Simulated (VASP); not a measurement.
# Co3Si (P6_3mc) in VASP: notebook

The runs below take Co3Si through single point, with PBEsol.

Program: VASP 6.6.1. These are calculated values, not measurements. Logs are shortened: lines on timing, memory, paths and dates and some standing lists are left out, and cuts for length are marked.

## 1. The cell of the first run

The structure is hexagonal, space group P6_3mc (No. 186). The conventional cell has a = 4.889 Å, b = 4.889 Å, c = 3.904 Å, α = 90.00°, β = 90.00°, γ = 120.00°. Co (site symmetry m) has 4 Si at 2.29 to 2.53 Å and 8 Co at 2.41 to 2.45 Å within 3.0 Å. Within 3.0 Å of Si (site symmetry 3m) lie 12 Co at 2.29 to 2.53 Å.

## 2. Single point, PBEsol (all Si atoms moved -0.150 Å, as atom 7 along Cartesian [0 0 1])

INCAR

```
PREC = Accurate ; ENCUT = 520
EDIFF = 1E-6 ; ISMEAR = 0
SIGMA = 0.15 ; LREAL = False
LASPH = True ; NELM = 100
ALGO = Fast ; ISIF = 2
LWAVE = False ; LCHARG = False
GGA = PS ; NBANDS = 41
```

KPOINTS

```
regular mesh
0
Gamma
  12 12 10
```

POSCAR

```
Co3Si
1.0
    4.8891302239      0.0000000000      0.0000000000
   -2.4445651119      4.2341109763      0.0000000000
    0.0000000000      0.0000000000      3.9040737741
Co Si
6 2
Direct
    0.1664189026      0.3328378052      0.7500000000
    0.6671621948      0.8335810974      0.7500000000
    0.1664189026      0.8335810974      0.7500000000
    0.8335810974      0.6671621948      0.2500000000
    0.3328378052      0.1664189026      0.2500000000
    0.8335810974      0.1664189026      0.2500000000
    0.6666666667      0.3333333333      0.7115785949
    0.3333333333      0.6666666667      0.2115785949
```

Potentials or basis: VASP PAW PBE potentials, release 64 (Co, Si).

Command:

```
$ cat potpaw_PBE.64/Co/POTCAR potpaw_PBE.64/Si/POTCAR > POTCAR
$ mpirun -np 1 vasp_std > vasp.out
```

OUTCAR:

```text
PREC = Accurate
   ENCUT = 520
   EDIFF = 1E-6
   ISMEAR = 0
   LREAL = False
   LASPH = True
   NELM = 100
   ISIF = 2
   GGA = PS

 ion  position               nearest neighbor table
   1  0.166  0.333  0.750-   8 2.29   5 2.41   5 2.41   6 2.41   6 2.41   3 2.44   2 2.44   3 2.45
                             2 2.45   7 2.45   7 2.45   8 2.53
   2  0.667  0.834  0.750-   8 2.29   4 2.41   4 2.41   6 2.41   6 2.41   3 2.44   1 2.44   3 2.45
                             1 2.45   7 2.45   7 2.45   8 2.53
   3  0.166  0.834  0.750-   8 2.29   5 2.41   5 2.41   4 2.41   4 2.41   1 2.44   2 2.44   1 2.45
                             2 2.45   7 2.45   7 2.45   8 2.53
   4  0.834  0.667  0.250-   7 2.29   2 2.41   2 2.41   3 2.41   3 2.41   6 2.44   5 2.44   6 2.45
                             5 2.45   8 2.45   8 2.45   7 2.53
   5  0.333  0.166  0.250-   7 2.29   1 2.41   1 2.41   3 2.41   3 2.41   6 2.44   4 2.44   6 2.45
                             4 2.45   8 2.45   8 2.45   7 2.53
   6  0.834  0.166  0.250-   7 2.29   2 2.41   2 2.41   1 2.41   1 2.41   4 2.44   5 2.44   4 2.45
                             5 2.45   8 2.45   8 2.45   7 2.53
   7  0.667  0.333  0.712-   6 2.29   4 2.29   5 2.29   2 2.45   1 2.45   3 2.45   3 2.45   2 2.45
                             1 2.45   6 2.53   4 2.53   5 2.53
   8  0.333  0.667  0.212-   3 2.29   1 2.29   2 2.29   5 2.45   4 2.45   6 2.45   6 2.45   5 2.45
                             4 2.45   3 2.53   1 2.53   2 2.53

  LATTYP: Found a hexagonal cell.
 ALAT       =     4.8891302239
 C/A-ratio  =     0.7985211265

  Lattice vectors:

 A1 = (   4.8891302239,   0.0000000000,   0.0000000000)
 A2 = (  -2.4445651119,   4.2341109763,   0.0000000000)
 A3 = (   0.0000000000,   0.0000000000,   3.9040737741)

Analysis of symmetry for initial positions (statically):
=====================================================================
 Subroutine PRICEL returns:
 Original cell was already a primitive cell.

 Routine SETGRP: Setting up the symmetry group for a
 hexagonal supercell.

 Subroutine GETGRP returns: Found 12 space group operations
 (whereof  6 operations were pure point group operations)
 out of a pool of 24 trial point group operations.

The static configuration has the point symmetry C_3v.
 The point group associated with its full space group is C_6v.

Analysis of symmetry for dynamics (positions and initial velocities):
=====================================================================
 Subroutine PRICEL returns:
 Original cell was already a primitive cell.

 Routine SETGRP: Setting up the symmetry group for a
 hexagonal supercell.

 Subroutine GETGRP returns: Found 12 space group operations
 (whereof  6 operations were pure point group operations)
 out of a pool of 24 trial point group operations.

The dynamic configuration has the point symmetry C_3v.
 The point group associated with its full space group is C_6v.

 Subroutine INISYM returns: Found 12 space group operations
 (whereof  6 operations are pure point group operations),
 and found     1 'primitive' translations

----------------------------------------------------------------------------------------

                                     Primitive cell

  volume of cell :      80.8187

  direct lattice vectors                    reciprocal lattice vectors
     4.889130224  0.000000000  0.000000000     0.204535358  0.118088544  0.000000000
    -2.444565112  4.234110976  0.000000000     0.000000000  0.236177088  0.000000000
     0.000000000  0.000000000  3.904073774     0.000000000  0.000000000  0.256142701

  length of vectors
     4.889130224  4.889130224  3.904073774     0.236177088  0.236177088  0.256142701

  position of ions in fractional coordinates (direct lattice)
     0.166418903  0.332837805  0.750000000
     0.667162195  0.833581097  0.750000000
     0.166418903  0.833581097  0.750000000
     0.833581097  0.667162195  0.250000000
     0.332837805  0.166418903  0.250000000
     0.833581097  0.166418903  0.250000000
     0.666666667  0.333333333  0.711578595
     0.333333333  0.666666667  0.211578595

  ion indices of the primitive-cell ions
   primitive index   ion index
                 1           1
                 2           2
                 3           3
                 4           4
                 5           5
                 6           6
                 7           7
                 8           8

----------------------------------------------------------------------------------------

 KPOINTS: regular mesh

Automatic generation of k-mesh.
 Grid dimensions read from file:
 generate k-points for:   12   12   10

 Generating k-lattice:

  Cartesian coordinates                     Fractional coordinates (reciprocal lattice)
     0.017044613  0.009840712  0.000000000     0.083333333  0.000000000  0.000000000
     0.000000000  0.019681424  0.000000000     0.000000000  0.083333333  0.000000000
     0.000000000  0.000000000  0.025614270     0.000000000  0.000000000  0.100000000

  Length of vectors
     0.019681424  0.019681424  0.025614270

  Shift w.r.t. Gamma in fractional coordinates (k-lattice)
     0.000000000  0.000000000  0.000000000

 Subroutine IBZKPT returns following result:
 ===========================================

 Found    114 irreducible k-points:

 Following reciprocal coordinates:
            Coordinates               Weight
  0.000000  0.000000  0.000000      1.000000
  0.083333  0.000000  0.000000      6.000000
  0.166667 -0.000000  0.000000      6.000000
  0.250000  0.000000  0.000000      6.000000
  0.333333  0.000000  0.000000      6.000000
  0.416667  0.000000  0.000000      6.000000
[... 16 lines left out ...]
  0.250000  0.000000  0.100000     12.000000
  0.333333  0.000000  0.100000     12.000000
 [... further k-points ...]
   k-points           NKPTS =    114   k-points in BZ     NKDIM =    114   number of bands    NBANDS=     41
   number of dos      NEDOS =    301   number of ions     NIONS =      8
   total plane-waves  NPLWV =  38880
   dimension x,y,z NGX =    36 NGY =   36 NGZ =   30
   dimension x,y,z NGXF=    72 NGYF=   72 NGZF=   60
   ions per type =               6   2
   NGX,Y,Z   is equivalent  to a cutoff of  12.24, 12.24, 12.77 a.u.
   NGXF,Y,Z  is equivalent  to a cutoff of  24.48, 24.48, 25.55 a.u.
 SYSTEM =  unknown system
   PREC   = accura    normal or accurate (medium, high low for compatibility)
   ISTART =      0    job   : 0-new  1-cont  2-samecut
   ICHARG =      2    charge: 1-file 2-atom 10-const
   ISPIN  =      1    spin polarized calculation?
   LNONCOLLINEAR =      F non collinear calculations
   LSORBIT =      F    spin-orbit coupling
   LASPH  =      T    aspherical Exc in radial PAW
   ENCUT  =  520.0 eV  38.22 Ry    6.18 a.u.   9.09  9.09  7.26*2*pi/ulx,y,z
   NELM   =    100;   NELMIN=  2; NELMDL= -5     # of ELM steps
   EDIFF  = 0.1E-05   stopping-criterion for ELM
   LREAL  =      F    real-space projection
   EDIFFG = 0.1E-04   stopping-criterion for IOM
   NSW    =      0    number of steps for IOM
   IBRION =     -1    ionic relax: 0-MD 1-quasi-New 2-CG
   NFREE  =      0    steps in history (QN), initial steepest desc. (CG)
   ISIF   =      2    stress and relaxation
   ISYM   =      2    0-nonsym 1-usesym 2-fastsym
   POTIM  = 0.5000    time-step for ionic-motion
   TEBEG  =    0.0;   TEEND  =   0.0 temperature during run
   PSTRESS=    0.0 pullay stress
   NELECT =      62.0000    total number of electrons
   NUPDOWN=      -1.0000    fix difference up-down
   EMIN   =  10.00;   EMAX   =-10.00  energy-range for DOS
   EFERMI =   0.00;   METHOD = LEGACY
   ISMEAR =     0;   SIGMA  =   0.15  broadening in eV -4-tet -1-fermi 0-gaus
   EFERMI_NEDOS =   21; number of points for ismear=-14 and -15
   IALGO  =     68    algorithm
   IMIX   =      4    mixing-type and parameters
     AMIX     =   0.40;   BMIX     =  1.00
     AMIX_MAG =   1.60;   BMIX_MAG =  1.00
  volume/ion in A,a.u.               =      10.10        68.17
  Fermi-wavevector in a.u.,A,eV,Ry     =   1.498654  2.832046 30.558202  2.245964
  Thomas-Fermi vector in A             =   2.610385
   LORBIT       =      0    0 simple, 1 ext, 2 COOP (PROOUT), +10 PAW based schemes
   GGA     = PS    functional components
   LHFCALC =     F    Hartree Fock is set to
   AEXX    =    0.0000 exact exchange contribution
   IVDW    =     0    specifies the selected vdW correction
   LEPSILON=     F    determine dielectric tensor
   LRPA    =     F    only Hartree local field effects (RPA)
 non-spin polarized calculation
 RMM-DIIS sequential band-by-band and
 Gauss-broadening in eV      SIGMA  =   0.15
  energy-cutoff  :      520.00
  volume of cell :       80.82
 maximum number of plane-waves:      2202
   NGX = 19   NGY = 19   NGZ = 15

 number of electron      61.9999958 magnetization

 Free energy of the ion-electron system (eV)
  ---------------------------------------------------
  ext. energy  EPLUGINS =         0.00000000
  ---------------------------------------------------
  free energy    TOTEN  =       -60.58978551 eV

  energy without entropy =      -60.49045407  energy(sigma->0) =      -60.54011979

 E-fermi :  11.9832     XC(G=0): -13.6879

 val. band max:       11.9819624829   @ k =   0.3333   0.0833   0.4000
 cond. band min:      11.9836555020   @ k =   0.4167   0.0000   0.4000
 fundamental gap:      0.0016930191
 Fermi energy:        11.9831522104

 k-point     1 :       0.0000    0.0000    0.0000
  band No.  band energies     occupation
      1      -0.2170      2.00000
      2       3.6782      2.00000
      3       6.8773      2.00000
      4       7.1305      2.00000
      5       7.1305      2.00000
      6       7.1701      2.00000
[... 33 lines left out ...]
     40      16.9722      0.00000
     41      19.0674      0.00000

 k-point     2 :       0.0833    0.0000    0.0000
  band No.  band energies     occupation
      1      -0.1615      2.00000
      2       3.6460      2.00000
      3       6.6603      2.00000
      4       6.7498      2.00000
      5       6.9077      2.00000
      6       7.3707      2.00000
[... 33 lines left out ...]
     40      16.9336      0.00000
     41      18.7604      0.00000

 k-point     3 :       0.1667   -0.0000    0.0000
  band No.  band energies     occupation
      1       0.0031      2.00000
      2       3.5280      2.00000
      3       6.1665      2.00000
      4       6.3863      2.00000
      5       6.9682      2.00000
      6       7.3825      2.00000
[... 33 lines left out ...]
     40      16.8094      0.00000
     41      18.3033      0.00000

 k-point     4 :       0.2500    0.0000    0.0000
  band No.  band energies     occupation
      1       0.2702      2.00000
      2       3.2756      2.00000
      3       5.7808      2.00000
      4       6.0838      2.00000
      5       7.0680      2.00000
      6       7.3590      2.00000
[... 825 lines left out ...]
     40      16.6831      0.00000
     41      18.4783      0.00000

 k-point    23 :       0.2500    0.0000    0.1000
  band No.  band energies     occupation
      1       0.3617      2.00000
      2       3.2883      2.00000
      3       5.7702      2.00000
      4       6.1489      2.00000
      5       6.9736      2.00000
      6       7.4009      2.00000
[... 33 lines left out ...]
     40      16.9180      0.00000
     41      18.1134      0.00000

 k-point    24 :       0.3333    0.0000    0.1000
  band No.  band energies     occupation
      1       0.7127      2.00000
      2       2.9195      2.00000
      3       5.5500      2.00000
      4       5.9283      2.00000
      5       6.9937      2.00000
      6       7.3979      2.00000
[... 33 lines left out ...]
     40      16.9668      0.00000
     41      17.9449      0.00000

 [... further k-points ...]

------------------------ aborting loop because EDIFF is reached ----------------------------------------

  FORCE on cell =-STRESS in cart. coord.  units (eV):
  Direction    XX          YY          ZZ          XY          YZ          ZX
  --------------------------------------------------------------------------------------
  -------------------------------------------------------------------------------------
  Total        0.4322197      0.4322197      1.5100207      0.0000000      0.0000000      0.0000000
  in kB        8.5684709      8.5684709     29.9351635      0.0000000      0.0000000      0.0000000
  external PRESSURE =      15.6907018 kB  Pullay stress =       0.0000000 kB

 VOLUME and BASIS-vectors are now :
 -----------------------------------------------------------------------------
  energy-cutoff  :      520.00
  volume of cell :       80.82
      direct lattice vectors                 reciprocal lattice vectors
     4.889130224  0.000000000  0.000000000     0.204535358  0.118088544  0.000000000
    -2.444565112  4.234110976  0.000000000     0.000000000  0.236177088  0.000000000
     0.000000000  0.000000000  3.904073774     0.000000000  0.000000000  0.256142701

 POSITION                                       TOTAL-FORCE (eV/Angst)
 -----------------------------------------------------------------------------------
      0.00000      1.40927      2.92806        -0.000000     -0.172358     -0.569211
      1.22410      3.52947      2.92806         0.149266      0.086179     -0.569211
     -1.22410      3.52947      2.92806        -0.149266      0.086179     -0.569211
      2.44457      2.82484      0.97602         0.000000      0.172358     -0.569211
      1.22047      0.70464      0.97602        -0.149266     -0.086179     -0.569211
      3.66866      0.70464      0.97602         0.149266     -0.086179     -0.569211
      2.44457      1.41137      2.77806        -0.000000     -0.000000      1.707632
     -0.00000      2.82274      0.82602         0.000000     -0.000000      1.707632
 -----------------------------------------------------------------------------------
    total drift:                               -0.000001     -0.000002      0.000038

  FREE ENERGIE OF THE ION-ELECTRON SYSTEM (eV)
  ---------------------------------------------------
  free  energy   TOTEN  =       -60.5897855139 eV

  energy  without entropy=      -60.4904540717  energy(sigma->0) =      -60.54011979
```

Wall time 3.5 min (1 thread of Intel Xeon 6975P-C (Granite Rapids), shared host); peak memory 0.39 GiB.

What came out:

```yaml
Free_energy: -60.5898 eV
Pressure: 1.6 GPa
Largest_force: 1.708 eV/Å
Band_gap_on_the_k_mesh: zero (bands 31 and 32 overlap by 0.58 eV)
```

Forces on the atoms (eV/Å):
```
Co   0.000 -0.172 -0.569
Co   0.149  0.086 -0.569
Co  -0.149  0.086 -0.569
Co   0.000  0.172 -0.569
Co  -0.149 -0.086 -0.569
Co   0.149 -0.086 -0.569
Si   0.000  0.000  1.708
Si   0.000  0.000  1.708
```

Levels at points of the mesh, in eV from the Fermi level:
| k point | band 29 | band 30 | band 31 | band 32 | band 33 | band 34 |
| --- | --- | --- | --- | --- | --- | --- |
| (0.00, 0.00, 0.00) | -0.42 | -0.25 | 0.41 | 0.58 | 0.61 | 0.84 |
| (0.50, 0.00, 0.00) | -0.49 | -0.32 | -0.32 | 0.38 | 0.44 | 1.22 |
| (0.00, 0.00, 0.50) | -0.31 | -0.31 | 0.05 | 0.05 | 0.53 | 0.53 |
| (0.50, 0.00, 0.50) | -0.29 | -0.29 | 0.00 | 0.00 | 0.26 | 0.26 |

Caveat: the cell differs from its parent crystal (all Si atoms moved -0.150 Å, as atom 7 along Cartesian [0 0 1]); the PAW data sets were made with another functional, which shifts forces and pressure a little. Spin polarisation is off, so any magnetic state and its effect on volume and gap are missing.

(Continued in part 2 of 2.)
